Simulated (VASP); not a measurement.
# GdN (P6_3mc) in VASP: single point with PBE

Aim: the single point of GdN with PBE.

Everything below comes from runs of VASP 6.6.1. Logs are shortened: lines on timing, memory, paths and dates and some standing lists are left out, and cuts for length are marked.

## Step 1: The cell of the first run

The structure is hexagonal, space group P6_3mc (No. 186). The conventional cell has a = 4.063 Å, b = 4.063 Å, c = 5.066 Å, α = 90.00°, β = 90.00°, γ = 120.00°. Within 3.1 Å of Gd (site symmetry 3m) lie 5 N at 2.35 to 2.66 Å. Within 3.1 Å of N (site symmetry 3m) lie 5 Gd at 2.35 to 2.66 Å.

## Step 2: Single point, PBE, collinear spin, ferromagnetic start

Contents of INCAR:

```
SYSTEM = GdN
ALGO = Normal
EDIFF = 1E-7
ENCUT = 520
GGA = PE
ISIF = 2
ISMEAR = 0
ISPIN = 2
LASPH = .TRUE.
LCHARG = .FALSE.
LMAXMIX = 6
LORBIT = 11
LREAL = .FALSE.
LWAVE = .FALSE.
MAGMOM = 7 7 0 0
NBANDS = 35
NELM = 150
PREC = Accurate
SIGMA = 0.05
```

Contents of KPOINTS:

```
k-points
0
G
  10 10 6
  0 0 0
```

Contents of POSCAR:

```
GdN
1.0
    4.0626592880      0.0000000000      0.0000000000
   -2.0313296440      3.5183661503      0.0000000000
    0.0000000000      0.0000000000      5.0658774164
Gd N
2 2
Direct
    0.6666666667      0.3333333333      0.0497796170
    0.3333333333      0.6666666667      0.5497796170
    0.6666666667      0.3333333333      0.5754203830
    0.3333333333      0.6666666667      0.0754203830
```

Potentials or basis: VASP PAW PBE potentials, release 64 (Gd, N).

The run is started by

```console
cat potpaw_PBE.64/Gd/POTCAR potpaw_PBE.64/N/POTCAR > POTCAR
mpirun -np 1 vasp_std > vasp.out
```

OUTCAR:

```text
SYSTEM = GdN
   EDIFF = 1E-7
   ENCUT = 520
   GGA = PE
   ISIF = 2
   ISMEAR = 0
   ISPIN = 2
   LASPH = .TRUE.
   LORBIT = 11
   LREAL = .FALSE.
   NELM = 150
   PREC = Accurate

 ion  position               nearest neighbor table
   1  0.667  0.333  0.050-   4 2.35   4 2.35   4 2.35   3 2.40   3 2.66   2 3.45   2 3.45   2 3.45
                             2 3.45   2 3.45   2 3.45
   2  0.333  0.667  0.550-   3 2.35   3 2.35   3 2.35   4 2.40   4 2.66   1 3.45   1 3.45   1 3.45
                             1 3.45   1 3.45   1 3.45
   3  0.667  0.333  0.575-   2 2.35   2 2.35   2 2.35   1 2.40   1 2.66
   4  0.333  0.667  0.075-   1 2.35   1 2.35   1 2.35   2 2.40   2 2.66

  LATTYP: Found a hexagonal cell.
 ALAT       =     4.0626592880
 C/A-ratio  =     1.2469363186

  Lattice vectors:

 A1 = (   4.0626592880,   0.0000000000,   0.0000000000)
 A2 = (  -2.0313296440,   3.5183661503,   0.0000000000)
 A3 = (   0.0000000000,   0.0000000000,   5.0658774164)

Analysis of symmetry for initial positions (statically):
=====================================================================
 Subroutine PRICEL returns:
 Original cell was already a primitive cell.

 Routine SETGRP: Setting up the symmetry group for a
 hexagonal supercell.

 Subroutine GETGRP returns: Found 12 space group operations
 (whereof  6 operations were pure point group operations)
 out of a pool of 24 trial point group operations.

The static configuration has the point symmetry C_3v.
 The point group associated with its full space group is C_6v.

Analysis of symmetry for dynamics (positions and initial velocities):
=====================================================================
 Subroutine PRICEL returns:
 Original cell was already a primitive cell.

 Routine SETGRP: Setting up the symmetry group for a
 hexagonal supercell.

 Subroutine GETGRP returns: Found 12 space group operations
 (whereof  6 operations were pure point group operations)
 out of a pool of 24 trial point group operations.

The dynamic configuration has the point symmetry C_3v.
 The point group associated with its full space group is C_6v.

Analysis of structural, dynamic, and magnetic symmetry:
=====================================================================
 Subroutine PRICEL returns:
 Original cell was already a primitive cell.

 Routine SETGRP: Setting up the symmetry group for a
 hexagonal supercell.

 Subroutine GETGRP returns: Found 12 space group operations
 (whereof  6 operations were pure point group operations)
 out of a pool of 24 trial point group operations.

The overall configuration has the point symmetry C_3v.
 The point group associated with its full space group is C_6v.

 Subroutine INISYM returns: Found 12 space group operations
 (whereof  6 operations are pure point group operations),
 and found     1 'primitive' translations

----------------------------------------------------------------------------------------

                                     Primitive cell

  volume of cell :      72.4113

  direct lattice vectors                    reciprocal lattice vectors
     4.062659288  0.000000000  0.000000000     0.246144195  0.142111417  0.000000000
    -2.031329644  3.518366150  0.000000000     0.000000000  0.284222834  0.000000000
     0.000000000  0.000000000  5.065877416     0.000000000  0.000000000  0.197399171

  length of vectors
     4.062659288  4.062659288  5.065877416     0.284222834  0.284222834  0.197399171

  position of ions in fractional coordinates (direct lattice)
     0.666666667  0.333333333  0.049779617
     0.333333333  0.666666667  0.549779617
     0.666666667  0.333333333  0.575420383
     0.333333333  0.666666667  0.075420383

  ion indices of the primitive-cell ions
   primitive index   ion index
                 1           1
                 2           2
                 3           3
                 4           4

----------------------------------------------------------------------------------------

[... 25 lines left out ...]
            Coordinates               Weight
  0.000000  0.000000  0.000000      1.000000
  0.100000  0.000000  0.000000      6.000000
  0.200000  0.000000  0.000000      6.000000
  0.300000  0.000000  0.000000      6.000000
  0.400000 -0.000000  0.000000      6.000000
  0.500000  0.000000  0.000000      3.000000
[... 16 lines left out ...]
  0.300000  0.100000  0.166667     24.000000
  0.400000  0.100000  0.166667     24.000000
 [... further k-points ...]
   k-points           NKPTS =     56   k-points in BZ     NKDIM =     56   number of bands    NBANDS=     35
   number of dos      NEDOS =    301   number of ions     NIONS =      4
   total plane-waves  NPLWV =  36000
   dimension x,y,z NGX =    30 NGY =   30 NGZ =   40
   dimension x,y,z NGXF=    60 NGYF=   60 NGZF=   80
   ions per type =               2   2
   NGX,Y,Z   is equivalent  to a cutoff of  12.28, 12.28, 13.13 a.u.
   NGXF,Y,Z  is equivalent  to a cutoff of  24.55, 24.55, 26.25 a.u.
 SYSTEM =  GdN
   PREC   = accura    normal or accurate (medium, high low for compatibility)
   ISTART =      0    job   : 0-new  1-cont  2-samecut
   ICHARG =      2    charge: 1-file 2-atom 10-const
   ISPIN  =      2    spin polarized calculation?
   LNONCOLLINEAR =      F non collinear calculations
   LSORBIT =      F    spin-orbit coupling
   LASPH  =      T    aspherical Exc in radial PAW
   ENCUT  =  520.0 eV  38.22 Ry    6.18 a.u.   7.55  7.55  9.42*2*pi/ulx,y,z
   NELM   =    150;   NELMIN=  2; NELMDL= -5     # of ELM steps
   EDIFF  = 0.1E-06   stopping-criterion for ELM
   LREAL  =      F    real-space projection
   EDIFFG = 0.1E-05   stopping-criterion for IOM
   NSW    =      0    number of steps for IOM
   IBRION =     -1    ionic relax: 0-MD 1-quasi-New 2-CG
   NFREE  =      0    steps in history (QN), initial steepest desc. (CG)
   ISIF   =      2    stress and relaxation
   ISYM   =      2    0-nonsym 1-usesym 2-fastsym
   POTIM  = 0.5000    time-step for ionic-motion
   TEBEG  =    0.0;   TEEND  =   0.0 temperature during run
   PSTRESS=    0.0 pullay stress
   NELECT =      46.0000    total number of electrons
   NUPDOWN=      -1.0000    fix difference up-down
   EMIN   =  10.00;   EMAX   =-10.00  energy-range for DOS
   EFERMI =   0.00;   METHOD = LEGACY
   ISMEAR =     0;   SIGMA  =   0.05  broadening in eV -4-tet -1-fermi 0-gaus
   EFERMI_NEDOS =   21; number of points for ismear=-14 and -15
   IALGO  =     38    algorithm
   IMIX   =      4    mixing-type and parameters
     AMIX     =   0.40;   BMIX     =  1.00
     AMIX_MAG =   1.60;   BMIX_MAG =  1.00
  volume/ion in A,a.u.               =      18.10       122.16
  Fermi-wavevector in a.u.,A,eV,Ry     =   1.407317  2.659444 26.946915  1.980542
  Thomas-Fermi vector in A             =   2.529589
   LORBIT       =     11    0 simple, 1 ext, 2 COOP (PROOUT), +10 PAW based schemes
   GGA     = PE    functional components
   LHFCALC =     F    Hartree Fock is set to
   AEXX    =    0.0000 exact exchange contribution
   IVDW    =     0    specifies the selected vdW correction
   LEPSILON=     F    determine dielectric tensor
   LRPA    =     F    only Hartree local field effects (RPA)
 spin polarized calculation
 Gauss-broadening in eV      SIGMA  =   0.05
  energy-cutoff  :      520.00
  volume of cell :       72.41
 maximum number of plane-waves:      1970
   NGX = 15   NGY = 15   NGZ = 19

 number of electron      46.0000004 magnetization       8.3243217

 number of electron      45.9999986 magnetization      13.9999968

 Free energy of the ion-electron system (eV)
  ---------------------------------------------------
  ext. energy  EPLUGINS =         0.00000000
  ---------------------------------------------------
  free energy    TOTEN  =       -46.12776685 eV

  energy without entropy =      -46.12776685  energy(sigma->0) =      -46.12776685

 E-fermi :   3.1908     XC(G=0): -10.5249

 val. band max:        2.9760448035   @ k =   0.0000   0.0000   0.0000
 cond. band min:       3.6488051861   @ k =   0.3000   0.3000   0.0000
 fundamental gap:      0.6727603826
 Fermi energy:         3.1907573435

 spin component 1

 k-point     1 :       0.0000    0.0000    0.0000
  band No.  band energies     occupation
      1     -40.8441      1.00000
      2     -40.7257      1.00000
      3     -18.7243      1.00000
      4     -18.3003      1.00000
      5     -18.3003      1.00000
      6     -18.0277      1.00000
[... 901 lines left out ...]
     34       7.6699      0.00000
     35       8.3915      0.00000

 [... further k-points ...]

 spin component 2

 k-point     1 :       0.0000    0.0000    0.0000
  band No.  band energies     occupation
      1     -37.7433      1.00000
      2     -37.5910      1.00000
      3     -16.6887      1.00000
      4     -16.1563      1.00000
      5     -16.1563      1.00000
      6     -15.8214      1.00000
[... 901 lines left out ...]
     34       8.5270      0.00000
     35       9.3554      0.00000

 [... further k-points ...]

------------------------ aborting loop because EDIFF is reached ----------------------------------------

  FORCE on cell =-STRESS in cart. coord.  units (eV):
  Direction    XX          YY          ZZ          XY          YZ          ZX
  --------------------------------------------------------------------------------------
  -------------------------------------------------------------------------------------
  Total        0.0727489      0.0727489      0.0111547      0.0000000     -0.0000000      0.0000000
  in kB        1.6096479      1.6096479      0.2468103      0.0000000     -0.0000000      0.0000000
  external PRESSURE =       1.1553687 kB  Pullay stress =       0.0000000 kB

 VOLUME and BASIS-vectors are now :
 -----------------------------------------------------------------------------
  energy-cutoff  :      520.00
  volume of cell :       72.41
      direct lattice vectors                 reciprocal lattice vectors
     4.062659288  0.000000000  0.000000000     0.246144195  0.142111417  0.000000000
    -2.031329644  3.518366150  0.000000000     0.000000000  0.284222834  0.000000000
     0.000000000  0.000000000  5.065877416     0.000000000  0.000000000  0.197399171

 POSITION                                       TOTAL-FORCE (eV/Angst)
 -----------------------------------------------------------------------------------
      2.03133      1.17279      0.25218        -0.000000     -0.000000      0.005679
     -0.00000      2.34558      2.78512         0.000000     -0.000000      0.005679
      2.03133      1.17279      2.91501         0.000000      0.000000     -0.005679
     -0.00000      2.34558      0.38207        -0.000000     -0.000000     -0.005679
 -----------------------------------------------------------------------------------
    total drift:                                0.000000     -0.000000      0.000296

  FREE ENERGIE OF THE ION-ELECTRON SYSTEM (eV)
  ---------------------------------------------------
  free  energy   TOTEN  =       -46.1277668500 eV

  energy  without entropy=      -46.1277668500  energy(sigma->0) =      -46.12776685

 total charge

# of ion       s       p       d       f       tot
--------------------------------------------------
    1        2.038   5.651   0.561   7.000  15.250
    2        2.038   5.651   0.561   7.000  15.250
    3        1.254   2.401   0.000   0.000   3.656
    4        1.254   2.401   0.000   0.000   3.656
--------------------------------------------------
tot          6.584  16.105   1.121  14.001  37.811

 magnetization (x)

# of ion       s       p       d       f       tot
--------------------------------------------------
    1       -0.004  -0.082   0.073   6.811   6.798
    2       -0.004  -0.082   0.073   6.811   6.798
    3       -0.007  -0.059   0.000   0.000  -0.066
    4       -0.007  -0.059   0.000   0.000  -0.066
--------------------------------------------------
tot         -0.022  -0.282   0.146  13.621  13.464
```

Wall time 40 min (1 thread of Intel Xeon Platinum 8488C (Sapphire Rapids), shared host); peak memory 0.39 GiB.

What came out:

```yaml
Free_energy: -46.1278 eV
Pressure: 0.1 GPa
Largest_force: 0.006 eV/Å
Band_gap_on_the_k_mesh: 0.67 eV (least direct gap 0.95 eV)
Net_moment: 14.00 μB per cell
Site_moments: Gd +6.80; N -0.07 μB
Valence_electrons_inside_the_program's_atomic_spheres: Gd 15.25; N 3.66
```

Forces in eV/Å, atoms in the order of the input:
```
Gd   0.000  0.000  0.006
Gd   0.000  0.000  0.006
N    0.000  0.000 -0.006
N    0.000  0.000 -0.006
```

Levels at points of the mesh, in eV from the valence-band top:
Spin up:
| k point | band 28 | band 29 | band 30 | band 31 | band 32 | band 33 |
| --- | --- | --- | --- | --- | --- | --- |
| (0.00, 0.00, 0.00) | -2.26 | -1.35 | 0.00 | 1.49 | 2.50 | 2.50 |
| (0.50, 0.00, 0.00) | -1.14 | -1.04 | -0.71 | 1.58 | 2.25 | 2.39 |
| (0.00, 0.00, 0.50) | -2.64 | -2.43 | -2.43 | 3.01 | 3.01 | 4.94 |
| (0.50, 0.00, 0.50) | -1.94 | -1.22 | -1.22 | 2.87 | 2.87 | 4.28 |
Spin down:
```csv
k point,band 13,band 14,band 15,band 16,band 17,band 18,band 19,band 20
"(0.00, 0.00, 0.00)",-2.10,-2.10,-1.04,-0.99,0.95,1.79,1.79,1.85
"(0.50, 0.00, 0.00)",-1.43,-1.29,-1.23,-1.03,1.45,1.65,1.80,1.95
"(0.00, 0.00, 0.50)",-2.50,-2.50,-2.50,-2.50,1.64,1.64,1.82,1.82
"(0.50, 0.00, 0.50)",-2.07,-2.07,-1.30,-1.30,1.70,1.70,1.87,1.87
```

Caveat: spin-orbit coupling is left out, which moves the levels of the heavy elements; semilocal functionals describe open f shells poorly, which spoils levels, moments and volumes.
